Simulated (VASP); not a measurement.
Set up this calculation in VASP 6.6.1, as the native input.

```
Task                   : single point
Functional             : LDA
Potentials or basis    : VASP PAW LDA potentials, release 64 (Be)
Cutoff                 : 600 eV
k mesh                 : 9 × 9 × 5
Occupations            : fermi-dirac, width 0.05 eV
Spin                   : no spin polarisation
Dipole correction      : no
Further INCAR settings : ALGO = Normal; EDIFF = 1e-06; NBANDS = 9
```

The structure of Be lies in POSCAR:

```
Be
1.0
    2.2853000000      0.0000000000      0.0000000000
   -1.1426500000      1.9791278600      0.0000000000
    0.0000000000      0.0000000000      3.5842000000
Be
2
Direct
    0.3338819202      0.6698653499      0.2473409213
    0.6666389430      0.3357626419      0.7476151900
```

One way to write it, as run:

INCAR

```
SYSTEM = Be
PREC     = Accurate       ! precision mode
ENCUT    = 600            ! plane-wave cutoff, eV
EDIFF    = 1E-6           ! SCF threshold, eV
ISMEAR   = -1             ! smearing method
SIGMA    = 0.05           ! smearing width, eV
LREAL    = .FALSE.        ! projectors in reciprocal space
LASPH    = .TRUE.         ! aspherical terms in the spheres
NELM     = 120            ! most SCF steps
ALGO     = Normal         ! electronic algorithm
ISIF     = 2              ! what is computed and relaxed
LWAVE    = .FALSE.        ! write WAVECAR
LCHARG   = .FALSE.        ! write CHGCAR
NBANDS   = 9              ! bands
GGA_COMPAT= .FALSE.
```

KPOINTS

```
Automatic mesh
0
G
  9 9 5
  0 0 0
```

Potentials or basis: VASP PAW LDA potentials, release 64 (Be).

The run is started by

```bash
$ cat potpaw_LDA.64/Be/POTCAR > POTCAR
$ mpirun -np 1 vasp_std > vasp.out
```

It gave:

- Pressure: -8.0 GPa
- Largest force: 0.008 eV/Å
- Band gap on the k mesh: zero (bands 2 and 3 overlap by 2.09 eV)

Caveat: the cell stands under tension.

It took 12 s on 1 thread of Intel Xeon 8481C, with other jobs on the host, peak memory 0.14 GiB.
